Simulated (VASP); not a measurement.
A run of VASP 6.6.1 is set up as follows.

INCAR

```
PREC     = Accurate       # precision mode
ENCUT    = 600            # plane-wave cutoff, eV
EDIFF    = 1E-6           # SCF threshold, eV
ISMEAR   = 0              # smearing method
SIGMA    = 0.1            # smearing width, eV
LREAL    = F              # projectors in reciprocal space
LASPH    = T              # aspherical terms in the spheres
NELM     = 120            # most SCF steps
ALGO     = Normal         # electronic algorithm
ISIF     = 2              # what is computed and relaxed
LWAVE    = F              # write WAVECAR
LCHARG   = F              # write CHGCAR
GGA      = PS             # functional
NBANDS   = 11             # bands
GGA_COMPAT= F
```

File KPOINTS:

```
regular mesh
0
Gamma
  6 6 6
```

POSCAR

```
BeTe
1.0
    0.0000000000      2.8150000000      2.8150000000
    2.8150000000      0.0000000000      2.8150000000
    2.8150000000      2.8150000000      0.0000000000
Be Te
1 1
Direct
    0.0000000000      0.0000000000      0.0000000000
    0.2500000000      0.2500000000      0.2500000000
```

Potentials or basis: VASP PAW PBE potentials, release 64 (Be, Te).

The run is started by

```bash
$ cat potpaw_PBE.64/Be/POTCAR potpaw_PBE.64/Te/POTCAR > POTCAR
$ mpirun -np 1 vasp_std > vasp.out
```

Question: What does it give for the band gap on the k mesh?

Answer: 1.85 eV (least direct gap 3.60 eV).

Question: What does it give for the pressure?

Answer: -0.5 GPa.

Caveat: the PAW data sets were made with another functional, which shifts forces and pressure a little; spin-orbit coupling is left out, which moves the levels of the heavy elements. A k mesh can miss the band edges.

Time and hardware: the PBEsol single point behind this (2 atoms in its input) took 7.7 s on one MPI rank of Intel Xeon Platinum 8259CL (Skylake/Cascade Lake). The host was shared with other jobs, which can slow a run.
